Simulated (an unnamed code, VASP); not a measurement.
# Two plane-wave programs on Mg2O

```
Mg O
1.0
     0.00000    2.79696    2.79696
     2.79696    0.00000    2.79696
     2.79696    2.79696    0.00000
Mg O
2 1
Direct
  0.25000 0.25000 0.25000
  0.75000 0.75000 0.75000
  0.00000 0.00000 0.00000
```

Change from the starting cell: species swapped into the CaCl2 type (Fm-3m, No. 225).

Alike in both runs: functional PBE; k mesh 6 × 6 × 6; occupations gaussian, width 0.2 eV; no spin polarisation.

The unnamed code relaxed the structure, and its values are those at the end. VASP's run is a single point on that final structure, the one shown.

|  | VASP | unnamed code |
| --- | --- | --- |
| version | VASP 6.6.1 | unnamed code |
| potentials or method | VASP PAW PBE potentials, release 64 (Mg, O) | scalar-relativistic, plane waves, PAW |
| plane-wave cutoff (eV) | 600 | 420 |
| valence electrons in the cell | 10 | 26 |

```tsv
	VASP	unnamed code	unnamed code less VASP
gap on the k mesh at the Fermi level (eV)	0.54	0.54	-0.001
least direct gap on the mesh (eV)	0.58	0.59	+0.003
pressure (GPa)	0.3	0.7	+0.38
```

The functional is the same, so the differences come from potentials, cutoffs and numerics. VASP's potentials hold 10 valence electrons a cell and the unnamed code's 26, so a difference there can come from the potentials and not from the codes.

Time and hardware:

- unnamed code: 8.7 s of wall time on 1 thread of an Intel Xeon at 2.5 GHz (Skylake/Cascade Lake), started by `dft run input.yaml --threads 1 --pin off --max-ram 2560MiB --backend cpu --events-out ev --progress --plain --runs-dir out`.

Each time is that of a single run on a shared host, so it is rough. The unnamed code's time covers its whole relaxation, of 4 steps. The unnamed code was a development build.
